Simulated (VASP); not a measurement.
Ti3Te2Se:

```xyz
6
Lattice="3.2083 -3.6855 0.0000 3.2083 3.6855 0.0000 0.0000 0.0000 5.9155" Properties=species:S:1:pos:R:3 pbc="T T T"
Ti    0.0000    0.0000    0.0000
Ti    1.6041    1.8428    2.9578
Ti    1.6041   -1.8428    2.9578
Te    1.6041    1.8428    0.0000
Te    1.6041   -1.8428    0.0000
Se    0.0000    0.0000    2.9578
```

The cell was generated, and may not be a known phase.

| Property | Result |
| --- | --- |
| Program | VASP 6.6.1 |
| Task | relaxation of cell and atoms |
| Functional | PBE |
| Potentials or basis | VASP PAW PBE potentials, release 64 (Ti_sv, Te, Se) |
| Cutoff | 500 eV |
| k mesh | 3 × 3 × 2 |
| Occupations | gaussian, width 0.15 eV |
| Spin | collinear spin |
| Starting moments | [1.0, 1.0, 1.0, 0.0, 0.0, 0.0] μB |

At the start: pressure 10.8 GPa; volume 23.32 Å³/atom.

Question: How do energy, volume and symmetry change on relaxing?

Answer: Over 20 steps the energy falls by 245.4 meV/atom and the volume is 25.82 Å³/atom (+10.8 %); space group Cmmm (No. 65, to 0.1 Å) before and after; moment 0.00 μB per cell.

Step by step:
```csv
step,energy change (eV),largest force (eV/Å),pressure (GPa),volume (Å³)
1,0.0000,0.0000,10.78,139.89
2,-0.9506,0.0000,-5.49,172.97
3,-1.0996,0.0000,-2.51,161.12
4,-1.3630,0.0000,-0.51,154.66
5,-1.3901,0.0000,0.65,152.26
6,-1.3975,0.0000,0.10,154.01
7,-1.3977,0.0000,-0.01,154.42
8,-1.4031,0.0000,-0.19,154.89
9,-1.4212,0.0000,-0.63,156.24
10,-1.4396,0.0000,-1.61,158.75
11,-1.4397,0.0000,-1.43,158.30
12,-1.4408,0.0000,-1.43,158.31
13,-1.4438,0.0000,-1.43,158.31
14,-1.4488,0.0000,-1.42,158.31
15,-1.4547,0.0000,-1.40,158.26
16,-1.4532,0.0000,-1.30,158.01
17,-1.4561,0.0000,-1.37,158.20
18,-1.4615,0.0000,-1.14,157.60
19,-1.4712,0.0000,-0.38,155.80
20,-1.4724,0.0000,0.00,154.93
```

Final structure:
```
Ti Te Se
1.0
     3.76368   -3.80686    0.00000
     3.76368    3.80686    0.00000
     0.00000    0.00000    5.40672
Ti Te Se
3 2 1
Direct
  0.00000 0.00000 0.00000
  0.00000 0.50000 0.50000
  0.50000 0.00000 0.50000
  0.00000 0.50000 0.00000
  0.50000 0.00000 0.00000
  0.00000 0.00000 0.50000
```

Caveat: the k points lie up to 0.58 Å⁻¹ apart in the final cell, too coarse for converged energies and pressures of a metal.

The PBE cell relaxation behind this (6 atoms in its input) took 44 min of wall time on one MPI rank of virtual AMD Turin. Command: `mpirun -np 1 vasp_std > vasp.out`. The host was shared, so the time is rough.
